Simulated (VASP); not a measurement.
Input of a VASP 6.6.1 run:

File POSCAR:

```
Ni
1.0
    4.0909448089      0.0000000000      0.0000000000
   -2.0454724045      3.5428621300      0.0000000000
    0.0000000000      0.0000000000      2.4579655613
Ni
3
Direct
    1.0000000000      0.0000000000      0.0000000000
    0.3333333333      0.6666666667      0.5000000000
    0.6666666667      0.3333333333      0.5000000000
```

INCAR.step1

```
SYSTEM = Ni
ALGO     = Normal         ! electronic algorithm
EDIFF    = 1E-4           ! SCF threshold, eV
ENCUT    = 520            ! plane-wave cutoff, eV
GGA      = PE             ! functional
ISMEAR   = -1             ! smearing method
LASPH    = .True.         ! aspherical terms in the spheres
LCHARG   = .False.        ! write CHGCAR
LREAL    = .False.        ! projectors in reciprocal space
LWAVE    = .True.         ! write WAVECAR
NBANDS   = 22             ! bands
NELM     = 100            ! most SCF steps
PREC     = Accurate       ! precision mode
SIGMA    = 0.1            ! smearing width, eV
```

INCAR.step2

```
SYSTEM = Ni
ALGO     = Normal         ! electronic algorithm
EDIFF    = 1E-6           ! SCF threshold, eV
ENCUT    = 520            ! plane-wave cutoff, eV
ISIF     = 2              ! what is computed and relaxed
ISMEAR   = -1             ! smearing method
ISTART   = 1            
LASPH    = .True.         ! aspherical terms in the spheres
LCHARG   = .False.        ! write CHGCAR
LMIXTAU  = .True.       
LREAL    = .False.        ! projectors in reciprocal space
LWAVE    = .False.        ! write WAVECAR
METAGGA  = R2SCAN         ! meta-GGA
NBANDS   = 22             ! bands
NELM     = 100            ! most SCF steps
PREC     = Accurate       ! precision mode
SIGMA    = 0.1            ! smearing width, eV
```

Contents of KPOINTS:

```
k-points
0
Gamma
  10 10 15
  0 0 0
```

Potentials or basis: VASP PAW PBE potentials, release 64 (Ni).

The run is started by

```bash
$ cat potpaw_PBE.64/Ni/POTCAR > POTCAR
$ cp INCAR.step1 INCAR
$ mpirun -np 1 vasp_std > vasp.out
$ cp INCAR.step2 INCAR
$ mpirun -np 1 vasp_std > vasp.out
```

(1) What does it give for the pressure?

(2) Estimate the band gap on the k mesh.

Answers

(1) -18.3 GPa.

(2) zero (bands 15 and 16 overlap by 0.62 eV).

Caveat: the cell stands under tension; the PAW data sets were made with another functional, which shifts forces and pressure a little; the run has no spin polarisation.

Cost: the r2SCAN single point behind this (3 atoms in its input) took 4.7 min of wall time on one MPI rank of Intel Xeon Platinum 8259CL (Skylake/Cascade Lake). The host was shared with other jobs.
